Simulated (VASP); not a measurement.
# Ca8CO in VASP: notebook, part 2 of 2

VASP 6.6.1.

### 5 Single point, PBE

Contents of INCAR:

```
ALGO     = Normal         # electronic algorithm
DIPOL    = 0.5 0.5 0.278
EDIFF    = 1E-6           # SCF threshold, eV
ENCUT    = 520            # plane-wave cutoff, eV
GGA      = PE             # functional
IDIPOL   = 3            
ISIF     = 2              # what is computed and relaxed
ISMEAR   = 0              # smearing method
LASPH    = True           # aspherical terms in the spheres
LCHARG   = False          # write CHGCAR
LDIPOL   = True         
LREAL    = False          # projectors in reciprocal space
LWAVE    = False          # write WAVECAR
NBANDS   = 56             # bands
NELM     = 80             # most SCF steps
PREC     = Accurate       # precision mode
SIGMA    = 0.1            # smearing width, eV
```

Contents of KPOINTS:

```
k-points
0
Gamma
  4 4 1
```

Contents of POSCAR:

```
Ca8CO
1.0
    7.8132359319      0.0000000000      0.0000000000
    0.0000000000      7.8132359319      0.0000000000
    0.0000000000      0.0000000000     20.6093934330
Ca C O
8 1 1
Direct
    0.2500000000      0.2500000000      0.1940862555
    0.2500000000      0.7500000000      0.1940862555
    0.7500000000      0.2500000000      0.1940862555
    0.7500000000      0.7500000000      0.1940862555
    0.0000000000      0.0000000000      0.3206981057
    0.0000000000      0.5000000000      0.3206981057
    0.5000000000      0.0000000000      0.3206981057
    0.5000000000      0.5000000000      0.3206981057
    0.1494654703      0.7500000000      0.3595153568
    0.3505345297      0.7500000000      0.3595153568
```

Potentials or basis: VASP PAW PBE potentials, release 64 (Ca_sv, C, O).

Run with:

```bash
$ cat potpaw_PBE.64/Ca_sv/POTCAR potpaw_PBE.64/C/POTCAR potpaw_PBE.64/O/POTCAR > POTCAR
$ mpirun -np 1 vasp_std > vasp.out
```

OUTCAR:

```text
EDIFF = 1E-6
   ENCUT = 520
   GGA = PE
   ISIF = 2
   ISMEAR = 0
   LASPH = True
   LREAL = False
   NELM = 80
   PREC = Accurate

 ion  position               nearest neighbor table
   1  0.250  0.250  0.194-
   2  0.250  0.750  0.194-
   3  0.750  0.250  0.194-
   4  0.750  0.750  0.194-
   5  0.000  0.000  0.321-   9 2.41
   6  0.000  0.500  0.321-   9 2.41
   7  0.500  0.000  0.321-  10 2.41
   8  0.500  0.500  0.321-  10 2.41
   9  0.149  0.750  0.360-  10 1.57   6 2.41   5 2.41
  10  0.351  0.750  0.360-   9 1.57   8 2.41   7 2.41

  LATTYP: Found a simple tetragonal cell.
 ALAT       =     7.8132359319
 C/A-ratio  =     2.6377538849

  Lattice vectors:

 A1 = (   7.8132359319,   0.0000000000,   0.0000000000)
 A2 = (   0.0000000000,   7.8132359319,   0.0000000000)
 A3 = (   0.0000000000,   0.0000000000,  20.6093934330)

Analysis of symmetry for initial positions (statically):
=====================================================================
 Subroutine PRICEL returns:
 Original cell was already a primitive cell.

 Routine SETGRP: Setting up the symmetry group for a
 simple tetragonal supercell.

 Subroutine GETGRP returns: Found  2 space group operations
 (whereof  1 operations were pure point group operations)
 out of a pool of 16 trial point group operations.

The static configuration has the point symmetry C_1 .
 The point group associated with its full space group is C_1h.

Analysis of symmetry for dynamics (positions and initial velocities):
=====================================================================
 Subroutine PRICEL returns:
 Original cell was already a primitive cell.

 Routine SETGRP: Setting up the symmetry group for a
 simple tetragonal supercell.

 Subroutine GETGRP returns: Found  2 space group operations
 (whereof  1 operations were pure point group operations)
 out of a pool of 16 trial point group operations.

The dynamic configuration has the point symmetry C_1 .
[... 134 lines left out ...]
  volume of cell :     1258.13
 maximum number of plane-waves:     33903
 NGX is ok and might be reduce to    60

 number of electron      90.0000023 magnetization

 dipolmoment           0.000000      0.000000      0.133004 electrons x Angstroem

 Free energy of the ion-electron system (eV)
  ---------------------------------------------------
  ext. energy  EPLUGINS =         0.00000000
  ---------------------------------------------------
  free energy    TOTEN  =       -27.01571883 eV

  energy without entropy =      -26.95124424  energy(sigma->0) =      -26.98348153

 E-fermi :  -1.4894     XC(G=0):  -2.9414

 val. band max:       -1.4968168769   @ k =   0.5000   0.0000   0.0000
 cond. band min:      -1.4801931465   @ k =   0.2500   0.0000   0.0000
 fundamental gap:      0.0166237304
 Fermi energy:        -1.4893681005

 k-point     1 :       0.0000    0.0000    0.0000
  band No.  band energies     occupation
      1     -43.9994      2.00000
      2     -43.9950      2.00000
      3     -43.9876      2.00000
      4     -43.9659      2.00000
      5     -43.5481      2.00000
      6     -43.5431      2.00000
[... 520 lines left out ...]
     55      -0.3453      0.00000
     56      -0.2679      0.00000

------------------------ aborting loop because EDIFF is reached ----------------------------------------

 vacuum level on the upper side and lower side of the slab       (xc-potential included)         0.106        -0.291

  FORCE on cell =-STRESS in cart. coord.  units (eV):
  Direction    XX          YY          ZZ          XY          YZ          ZX
  --------------------------------------------------------------------------------------
  -------------------------------------------------------------------------------------
  Total       -7.3533208     -4.3119610     -0.8734066      0.0000000      0.0000000      1.4048898
  in kB       -9.3641208     -5.4910869     -1.1122438      0.0000000      0.0000000      1.7890634
  external PRESSURE =      -5.3224839 kB  Pullay stress =       0.0000000 kB

 VOLUME and BASIS-vectors are now :
 -----------------------------------------------------------------------------
  energy-cutoff  :      520.00
  volume of cell :     1258.13
      direct lattice vectors                 reciprocal lattice vectors
     7.813235932  0.000000000  0.000000000     0.127987944  0.000000000  0.000000000
     0.000000000  7.813235932  0.000000000     0.000000000  0.127987944  0.000000000
     0.000000000  0.000000000 20.609393433     0.000000000  0.000000000  0.048521564

 POSITION                                       TOTAL-FORCE (eV/Angst)
 -----------------------------------------------------------------------------------
      1.95331      1.95331      4.00000         0.030838      0.000000     -0.206460
      1.95331      5.85993      4.00000        -0.093343      0.000000      0.367604
      5.85993      1.95331      4.00000        -0.037847      0.000000     -0.100745
      5.85993      5.85993      4.00000         0.077269      0.000000     -0.200688
      0.00000      0.00000      6.60939        -0.114414     -0.199228      0.273188
      0.00000      3.90662      6.60939        -0.114414      0.199228      0.273188
      3.90662      0.00000      6.60939        -0.714450     -0.831838      0.512615
      3.90662      3.90662      6.60939        -0.714450      0.831838      0.512615
      1.16781      5.85993      7.40939         3.838913      0.000000     -0.980951
      2.73881      5.85993      7.40939        -2.158102      0.000000     -0.450365
 -----------------------------------------------------------------------------------
    total drift:                               -0.000077      0.000000      0.000144

  FREE ENERGIE OF THE ION-ELECTRON SYSTEM (eV)
  ---------------------------------------------------
  free  energy   TOTEN  =       -27.0157188268 eV

  energy  without entropy=      -26.9512442429  energy(sigma->0) =      -26.98348153

 vacuum level on the upper side and lower side of the slab         1.647         1.228
```

OSZICAR:

```text
N       E                     dE             d eps       ncg     rms          rms(c)
DAV:   1     0.630082369102E+03    0.63008E+03   -0.41868E+04  1448   0.120E+03
DAV:   2     0.521292805543E+02   -0.57795E+03   -0.56808E+03  1152   0.335E+02
DAV:   3    -0.237989836912E+02   -0.75928E+02   -0.73910E+02  1496   0.673E+01
DAV:   4    -0.339515714348E+02   -0.10153E+02   -0.10080E+02  1720   0.269E+01
[... 19 lines left out ...]
DAV:  24    -0.270156977407E+02   -0.31049E-04   -0.25030E-06   872   0.228E-03    0.694E-04
DAV:  25    -0.270157117720E+02   -0.14031E-04   -0.11554E-06   864   0.155E-03    0.153E-03
DAV:  26    -0.270157173519E+02   -0.55799E-05   -0.72024E-07   760   0.125E-03    0.758E-04
DAV:  27    -0.270157186150E+02   -0.12631E-05   -0.12649E-07   720   0.755E-04    0.401E-04
DAV:  28    -0.270157188268E+02   -0.21177E-06   -0.67361E-08   720   0.559E-04
   1 F= -.27015719E+02 E0= -.26983482E+02  d E =-.644746E-01
```

Run time: 50 min. Hardware: 1 thread of Oxide Virtual Turin-like, shared host; peak memory 1.3 GiB.

What came out:

| Quantity | Value |
| --- | --- |
| Free energy | -27.0157 eV |
| Largest force | 3.962 eV/Å |
| Band gap on the k mesh | zero (bands 45 and 46 overlap by 0.04 eV) |

Forces in eV/Å, atoms in the order of the input:
```
Ca   0.031  0.000 -0.206
Ca  -0.093  0.000  0.368
Ca  -0.038  0.000 -0.101
Ca   0.077  0.000 -0.201
Ca  -0.114 -0.199  0.273
Ca  -0.114  0.199  0.273
Ca  -0.714 -0.832  0.513
Ca  -0.714  0.832  0.513
C    3.839  0.000 -0.981
O   -2.158  0.000 -0.450
```

### 6 Single point, PBE

Contents of INCAR:

```
PREC = Accurate ; ENCUT = 520
EDIFF = 1E-7 ; ISMEAR = 0
SIGMA = 0.1 ; LREAL = F
LASPH = T ; NELM = 100
ALGO = Normal ; ISIF = 2
LWAVE = F ; LCHARG = F
LDIPOL = T ; IDIPOL = 3
DIPOL = 0.5 0.5 0.284 ; GGA = PE
NBANDS = 56
```

Contents of KPOINTS:

```
regular mesh
0
Gamma
  4 4 1
```

Edit POSCAR of step 5 so:

```diff
@@ -16,3 +16,3 @@
     0.5000000000      0.5000000000      0.3206981057
-    0.1494654703      0.7500000000      0.3595153568
-    0.3505345297      0.7500000000      0.3595153568
+    0.1494654703      0.7500000000      0.3905691577
+    0.3505345297      0.7500000000      0.3905691577
```

Potentials or basis: VASP PAW PBE potentials, release 64 (Ca_sv, C, O).

Run with:

```bash
$ cat potpaw_PBE.64/Ca_sv/POTCAR potpaw_PBE.64/C/POTCAR potpaw_PBE.64/O/POTCAR > POTCAR
$ mpirun -np 1 vasp_std > vasp.out
```

Wall time 56 min (1 thread of Oxide Virtual Turin-like, shared host); peak memory 1.3 GiB.

Results (log left out):

```yaml
Free_energy: -25.9376 eV
Largest_force: 5.276 eV/Å
Band_gap_on_the_k_mesh: zero (filled and empty bands touch)
```

Forces in eV/Å, atoms in the order of the input:
```
Ca   0.014  0.000 -0.113
Ca  -0.052  0.000 -0.079
Ca  -0.010  0.000 -0.048
Ca   0.035  0.000 -0.151
Ca   0.156 -0.419  0.467
Ca   0.156  0.419  0.467
Ca  -0.606 -0.681  0.668
Ca  -0.606  0.681  0.668
C    5.125  0.000 -1.254
O   -4.212  0.000 -0.624
```

Levels at points of the mesh, in eV from the Fermi level:
| k point | band 42 | band 43 | band 44 | band 45 | band 46 | band 47 | band 48 | band 49 |
| --- | --- | --- | --- | --- | --- | --- | --- | --- |
| (0.00, 0.00, 0.00) | -1.00 | -0.99 | -0.26 | -0.03 | 0.07 | 0.20 | 0.44 | 0.46 |
| (0.50, 0.00, 0.00) | -0.75 | -0.61 | -0.54 | -0.35 | 0.02 | 0.12 | 0.49 | 0.54 |
| (0.00, 0.50, 0.00) | -0.70 | -0.62 | -0.59 | -0.34 | 0.05 | 0.16 | 0.45 | 0.52 |
| (0.50, 0.50, 0.00) | -0.53 | -0.37 | -0.31 | -0.03 | 0.09 | 0.38 | 0.65 | 0.66 |

### 7 Overview

| cell | gap on the mesh (eV) | largest force (eV/Å) |
| --- | --- | --- |
| as given, atomic positions A | none | 8.25 |
| as given, atomic positions B | none | 3.14 |
| as given, atomic positions C | 0.05 | 1.39 |
| as given, atomic positions D | none | 3.96 |
| as given, atomic positions E | none | 5.28 |

Alike in all rows: task single point; level PBE; potentials or basis VASP PAW PBE potentials, release 64 (Ca_sv, C, O); no spin polarisation; k mesh 4 × 4 × 1; cutoff (eV) 520; smearing gaussian 0.1 eV.

Absolute energies hang on the potentials; compare differences alone.

The gap in the log of VASP goes by the Fermi energy; the results here count the filled bands.